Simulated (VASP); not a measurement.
A run of VASP 6.6.1:

File INCAR:

```
PREC = Accurate
ENCUT = 600
EDIFF = 1E-6
ISMEAR = 0
SIGMA = 0.1
LREAL = False
LASPH = True
NELM = 120
ALGO = Normal
ISIF = 2
LWAVE = False
LCHARG = False
GGA = PE
NBANDS = 15
GGA_COMPAT = False
```

Contents of KPOINTS:

```
regular mesh
0
Gamma
  8 8 8
```

The input POSCAR:

```
TiC
1.0
    0.0000000000      2.1657188400      2.1657188400
    2.1657188400      0.0000000000      2.1657188400
    2.1657188400      2.1657188400      0.0000000000
Ti C
1 1
Direct
    0.0000000000      0.0000000000      0.0000000000
    0.5000000000      0.5000000000      0.5000000000
```

Potentials or basis: VASP PAW PBE potentials, release 64 (Ti_sv, C).

Run with:

```sh
$ cat potpaw_PBE.64/Ti_sv/POTCAR potpaw_PBE.64/C/POTCAR > POTCAR
$ mpirun -np 1 vasp_std > vasp.out
```

Hardware: 1 thread of Intel Xeon 8481C, on a shared host.

Problem. Estimate the wall time of this run.

Solution. Wall time 8.9 s on 1 thread of Intel Xeon 8481C (shared host), peak memory 0.14 GiB. Counts: scf iterations 14, k points 29.
